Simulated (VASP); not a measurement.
Set up this calculation in VASP 6.6.1, as the native input.

* Task: single point
* Functional: PBE
* Potentials or basis: VASP PAW PBE potentials, release 64 (Y_sv, Hf_pv, Ge_d)
* Cutoff: 520 eV
* k mesh: 6 × 6 × 4
* Occupations: gaussian, width 0.1 eV
* Spin: no spin polarisation
* Dipole correction: no
* Further INCAR settings: ALGO = Normal; EDIFF = 1e-07; NBANDS = 46

The structure of YHf2Ge3 lies in POSCAR:

```
YHf2Ge3
1.0
    5.8355267796      0.0000000000      0.0000000000
   -2.9177633898      5.0537144356      0.0000000000
    0.0000000000      0.0000000000      4.3588467635
Y Hf Ge
1 2 3
Direct
    0.0000000000      0.0000000000      0.0000000000
    0.3333333333      0.6666666667      0.0000000000
    0.6666666667      0.3333333333      0.0000000000
    0.5000000000      0.0000000000      0.5000000000
    0.5000000000      0.5000000000      0.5000000000
    0.0000000000      0.5000000000      0.5000000000
```

The cell was generated, and may not be a known phase.

These files were run (other wordings do the same):

INCAR

```
PREC     = Accurate       # precision mode
ENCUT    = 520            # plane-wave cutoff, eV
EDIFF    = 1E-7           # SCF threshold, eV
ISMEAR   = 0              # smearing method
SIGMA    = 0.1            # smearing width, eV
LREAL    = False          # projectors in reciprocal space
LASPH    = True           # aspherical terms in the spheres
NELM     = 100            # most SCF steps
ALGO     = Normal         # electronic algorithm
ISIF     = 2              # what is computed and relaxed
LWAVE    = False          # write WAVECAR
LCHARG   = False          # write CHGCAR
GGA      = PE             # functional
NBANDS   = 46             # bands
```

KPOINTS

```
regular mesh
0
Gamma
  6 6 4
```

Potentials or basis: VASP PAW PBE potentials, release 64 (Y_sv, Hf_pv, Ge_d).

Command:

```console
$ cat potpaw_PBE.64/Y_sv/POTCAR potpaw_PBE.64/Hf_pv/POTCAR potpaw_PBE.64/Ge_d/POTCAR > POTCAR
$ mpirun -np 1 vasp_std > vasp.out
```

It gave:

```json
{
 "Pressure": "0.1 GPa",
 "Band gap on the k mesh": "zero (an odd number of electrons rules out a gap without spin polarisation)"
}
```

Caveat: the k points lie up to 0.36 Å⁻¹ apart, too coarse for converged energies and pressures of a metal; spin-orbit coupling is left out, which moves the levels of the heavy elements; an odd number of electrons without spin polarisation forces a metal; a magnetic or distorted state may lie lower.

It took 4.9 min on 1 thread of Intel Xeon 8259CL (shared host), peak memory 0.34 GiB.
